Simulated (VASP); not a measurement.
Here is a VASP 6.6.1 calculation.

File INCAR:

```
SYSTEM = Li
  PREC = Accurate
  ENCUT = 520
  EDIFF = 1E-6
  ISMEAR = -1
  SIGMA = 0.05
  LREAL = .FALSE.
  LASPH = .TRUE.
  NELM = 100
  ALGO = Normal
  ISIF = 2
  LWAVE = .FALSE.
  LCHARG = .TRUE.
  GGA = PS
  LELF = .TRUE.
  LVHAR = .TRUE.
  NBANDS = 12
```

File KPOINTS:

```
Automatic mesh
0
G
  12 12 12
  0 0 0
```

POSCAR

```
Li
1.0
    1.5188472484      0.8769068677      7.4333932688
   -1.5188472484      0.8769068677      7.4333932688
    0.0000000000     -1.7538137355      7.4333932688
Li
3
Direct
    0.0000000000      0.0000000000      0.0000000000
    0.2220000000      0.2220000000      0.2220000000
    0.7780000000      0.7780000000      0.7780000000
```

Potentials or basis: VASP PAW PBE potentials, release 64 (Li_sv).

Run with:

```bash
$ cat potpaw_PBE.64/Li_sv/POTCAR > POTCAR
$ mpirun -np 1 vasp_std > vasp.out
```

Problem. Predict the band gap on the k mesh.

Solution. Zero (an odd number of electrons rules out a gap without spin polarisation).

Problem. Estimate the largest force.

Solution. 0.010 eV/Å.

Forces on the atoms (eV/Å):
```
Li   0.000  0.000  0.000
Li   0.000  0.000  0.010
Li   0.000  0.000 -0.010
```

Caveat: the PAW data sets were made with another functional, which shifts forces and pressure a little.

Run time: a run of the PBEsol single point behind this (3 atoms in its input) needed 5.6 min (wall time) on one MPI rank of Intel Xeon 6975P-C (Granite Rapids). The host was shared with other jobs.
